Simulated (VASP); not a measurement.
Input of a VASP 6.6.1 run:

INCAR

```
SYSTEM = NaI
PREC = Accurate
ENCUT = 500
EDIFF = 1E-6
ISMEAR = 0
SIGMA = 0.01
LREAL = .False.
LASPH = .True.
NELM = 120
ALGO = Normal
ISIF = 2
LWAVE = .False.
LCHARG = .True.
GGA = PE
LELF = .True.
LVHAR = .True.
NBANDS = 14
GGA_COMPAT = .False.
```

File KPOINTS:

```
Automatic mesh
0
Gamma
  4 4 4
  0 0 0
```

The input POSCAR:

```
NaI
1.0
    0.0000000000      3.2364000000      3.2364000000
    3.2364000000      0.0000000000      3.2364000000
    3.2364000000      3.2364000000      0.0000000000
Na I
1 1
Direct
    0.0000000000      0.0000000000      0.0000000000
    0.5000000000      0.5000000000      0.5000000000
```

Potentials or basis: VASP PAW PBE potentials, release 64 (Na_pv, I).

Launch:

```console
$ cat potpaw_PBE.64/Na_pv/POTCAR potpaw_PBE.64/I/POTCAR > POTCAR
$ mpirun -np 1 vasp_std > vasp.out
```

Predict the band gap on the k mesh.

3.64 eV.

Predict the pressure.

0.5 GPa.

Caveat: the k points lie up to 0.42 Å⁻¹ apart; spin-orbit coupling is left out, which moves the levels of the heavy elements. PBE gaps usually lie below the measured ones, often by a third to a half.

The PBE single point behind this (2 atoms in its input) needed 13 s of wall time on one MPI rank of Intel Xeon 8481C. The host was shared with other jobs.
